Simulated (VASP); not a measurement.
A run of VASP 6.6.1 is set up as follows.

INCAR

```
SYSTEM = Pb
PREC = Accurate ; ENCUT = 500
EDIFF = 1E-6 ; ISMEAR = 0
SIGMA = 0.1 ; LREAL = .False.
LASPH = .True. ; NELM = 120
ALGO = Normal ; ISIF = 2
LWAVE = .False. ; LCHARG = .False.
GGA = PE ; IVDW = 13
NBANDS = 13 ; GGA_COMPAT = .False.
```

The input KPOINTS:

```
Automatic mesh
0
Gamma
  14 14 14
  0 0 0
```

The input POSCAR:

```
Pb
1.0
    0.0000000000      2.4800268871      2.4800268871
    2.4800268871      0.0000000000      2.4800268871
    2.4800268871      2.4800268871      0.0000000000
Pb
1
Direct
    0.0000000000      0.0000000000      0.0000000000
```

Potentials or basis: VASP PAW PBE potentials, release 64 (Pb_d).

Run with:

```bash
$ cat potpaw_PBE.64/Pb_d/POTCAR > POTCAR
$ mpirun -np 1 vasp_std > vasp.out
```

Question: Estimate the pressure.

Answer: -0.1 GPa.

Question: Predict the band gap on the k mesh.

Answer: Zero (bands 7 and 8 overlap by 8.92 eV).

Question: Estimate the dispersion energy per atom.

Answer: -0.428 eV.

Caveat: spin-orbit coupling is left out, which moves the levels of the heavy elements.

Run time: the PBE+D4 single point behind this needed 32 s of wall time on one MPI rank of Intel Xeon 8481C. The host was shared, so the time is rough.
